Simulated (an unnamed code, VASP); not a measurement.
CdSe in VASP and in the unnamed code

```
CELL_PARAMETERS angstrom
4.38152 0.00000 0.00000
0.00000 6.19640 0.00000
0.00000 0.00000 24.95382
ATOMIC_POSITIONS crystal
Cd 0.00000 0.05440 0.30196
Cd 0.50000 0.48384 0.36244
Cd 0.00000 0.98680 0.45954
Cd 0.50000 0.48680 0.54046
Cd 0.00000 0.98384 0.63756
Cd 0.50000 0.55439 0.69804
Se 0.50000 0.25276 0.27296
Se 0.00000 0.73407 0.37092
Se 0.50000 0.23814 0.45335
Se 0.00000 0.73813 0.54665
Se 0.50000 0.23407 0.62908
Se 0.00000 0.75276 0.72704
```

Alike in both runs: functional PBE; k mesh 6 × 4 × 1; occupations gaussian, width 0.03 eV; no spin polarisation.

The unnamed code relaxed the structure, and its values are those at the end. VASP's run is a single point on that final structure, the one shown.

```csv
,VASP,unnamed code
version,VASP 6.6.1,unnamed code
potentials or method,"VASP PAW PBE potentials, release 64 (Cd, Se), cutoff 520 eV","scalar-relativistic, plane waves, PAW"
valence electrons in the cell,108,216
```

|  | VASP | unnamed code | unnamed code less VASP |
| --- | --- | --- | --- |
| gap on the k mesh at the Fermi level (eV) | 1.12 | 1.12 | -0.002 |
| least direct gap on the mesh (eV) | 1.12 | 1.12 | -0.002 |
| rms of the force components (eV/Å) | 0.011 | 0.001 | -0.0098 |

VASP's potentials hold 108 valence electrons a cell and the unnamed code's 216, so a difference there can come from the potentials and not from the codes. The unnamed code's warnings: xc potential rough in thin density.

Time and hardware:

- unnamed code: 187 s of wall time on 4 threads of an Intel Xeon Platinum 8259CL (Skylake/Cascade Lake), started by `dft run input.yaml --threads 4 --pin off --max-ram 10240MiB --backend cpu --events-out ev --progress --plain --runs-dir out`.

Each time is that of a single run on a shared host, so it is rough. The unnamed code's time covers its whole relaxation, of 8 steps. The unnamed code was a development build. These times show the scale of the cost.
